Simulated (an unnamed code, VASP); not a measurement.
## TiSi: VASP beside the unnamed code

```
Ti Si
1.0
     1.84342   -2.14939    0.00000
     1.84342    2.14939    0.00000
     0.00000    0.00000    3.68982
Ti Si
1 1
Direct
  0.50000 0.50000 0.00000
  0.00000 0.00000 0.50000
```

Change from the starting cell: strain +0.015 along x and y, -0.030 along z, atoms carried along.

Alike in both runs: task single point; functional PBEsol; k mesh 18 × 18 × 12; occupations gaussian, width 0.15 eV; no spin polarisation.

```csv
,VASP,unnamed code
version,VASP 6.6.1,unnamed code
potentials or method,"VASP PAW PBE potentials, release 64 (Ti_sv, Si)","scalar-relativistic, plane waves, PAW"
plane-wave cutoff (eV),520,420
valence electrons in the cell,16,16
```

|  | VASP | unnamed code | unnamed code less VASP |
| --- | --- | --- | --- |
| gap on the k mesh at the Fermi level (eV) | none | none | - |
| pressure (GPa) | -3.2 | -3.3 | -0.06 |
| traceless stress, the component that is largest in VASP (GPa) | 3.61 | 3.56 | -0.054 |

VASP's potentials were made for PBE, not for PBEsol. A gap of «none» marks a metal or a gap that the smearing closes. The functional is the same, so the differences come from potentials, cutoffs and numerics.

Cost of the runs:

- unnamed code: 8.5 s of wall time on 1 thread of an Intel Xeon 6975P-C (Granite Rapids), started by `dft run input.yaml --threads 1 --pin off --max-ram 2560MiB --backend cpu --events-out ev --progress --plain --runs-dir out`.

Each run was timed once on a shared host, so it is rough. A time includes anything else that the run computed. The unnamed code was a development build. These times show the scale of the cost.
